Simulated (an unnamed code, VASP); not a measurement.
MgCdTeS: VASP beside the unnamed code

Contents of INCAR:

```
PREC = Accurate
ENCUT = 600
EDIFF = 1E-6
ISMEAR = 0
SIGMA = 0.02
LREAL = F
LASPH = T
NELM = 120
ALGO = Normal
ISIF = 2
LWAVE = F
LCHARG = F
GGA = PE
NBANDS = 21
GGA_COMPAT = F
```

KPOINTS

```
regular mesh
0
Gamma
  6 6 4
```

Contents of POSCAR:

```
MgCdTeS
1.0
    4.2073703255      0.0000000000      0.0000000000
   -2.1036851628      3.6436895850      0.0000000000
    0.0000000000      0.0000000000      7.0077020203
Mg Cd Te S
1 1 1 1
Direct
    0.3333333333      0.6666666667      0.9613020982
    0.0000000000      0.0000000000      0.4380824162
    0.6666666667      0.3333333333      0.6491489587
    0.0000000000      0.0000000000      0.0806645169
```

Input for the unnamed code:

```yaml
crystal:
  lattice:
    - [4.2073703255, 0.0, 0.0]
    - [-2.1036851628, 3.643689585, 0.0]
    - [0.0, 0.0, 7.0077020203]
  atoms:
    - { symbol: Mg, position: [0.3333333333, 0.6666666667, 0.9613020982] }
    - { symbol: Cd, position: [0.0, 0.0, 0.4380824162] }
    - { symbol: Te, position: [0.6666666667, 0.3333333333, 0.6491489587] }
    - { symbol: S, position: [0.0, 0.0, 0.0806645169] }
basis:
  ecutwfc: "500 eV"
kpoints:
  mp_grid: { grid: [6, 6, 4] }
hamiltonian:
  xc: pbe
scf:
  occupations: { method: gaussian, width: 0.02 }
  convergence: { dr2_threshold: 1.0e-06 }
output:
  forces: true
  eigenvalues: true
  stress: true
```

Alike in both runs: task single point; functional PBE; k mesh 6 × 6 × 4; occupations gaussian, width 0.02 eV; no spin polarisation.

|  | VASP | unnamed code |
| --- | --- | --- |
| version | VASP 6.6.1 | unnamed code |
| potentials or method | VASP PAW PBE potentials, release 64 (Mg, Cd, Te, S), cutoff 600 eV | scalar-relativistic, plane waves, PAW |
| valence electrons in the cell | 26 | 52 |

The unnamed code gave:

```
gap on the k mesh at the Fermi level (eV)                     : 0.84
pressure (GPa)                                                : 0.0
traceless stress, the component that is largest in VASP (GPa) : 0.00
rms of the force components (eV/Å)                            : 0.003
```

Task: Estimate VASP's values.

Result: gap on the k mesh at the Fermi level (eV): 0.84; pressure (GPa): 0.0; traceless stress, the component that is largest in VASP (GPa): 0.08; rms of the force components (eV/Å): 0.016.

Atom by atom the forces differ by 0.016 eV/Å (rms over components). VASP's potentials hold 26 valence electrons a cell and the unnamed code's 52, so a difference there can come from the potentials and not from the codes. The unnamed code's warnings: force scf threshold loose, stress scf threshold loose.

Neither program's run includes spin-orbit coupling.

Cost of the runs:

|  | VASP | unnamed code |
| --- | --- | --- |
| wall time | not given | 3.4 s |
| run on | 1 core | 1 thread |
| processor | Intel Xeon 8259CL | AMD EPYC 9R45 (Zen 5) |
| launch command | `mpirun -np 1 vasp_std > vasp.out` | `dft run input.yaml --threads 1 --pin off --max-ram 2560MiB --backend cpu --events-out ev --progress --plain --runs-dir out` |

Each time is that of a single run on a shared host, so it is rough. A time includes anything else that the run computed. The unnamed code was a development build. These times show the scale of the cost.
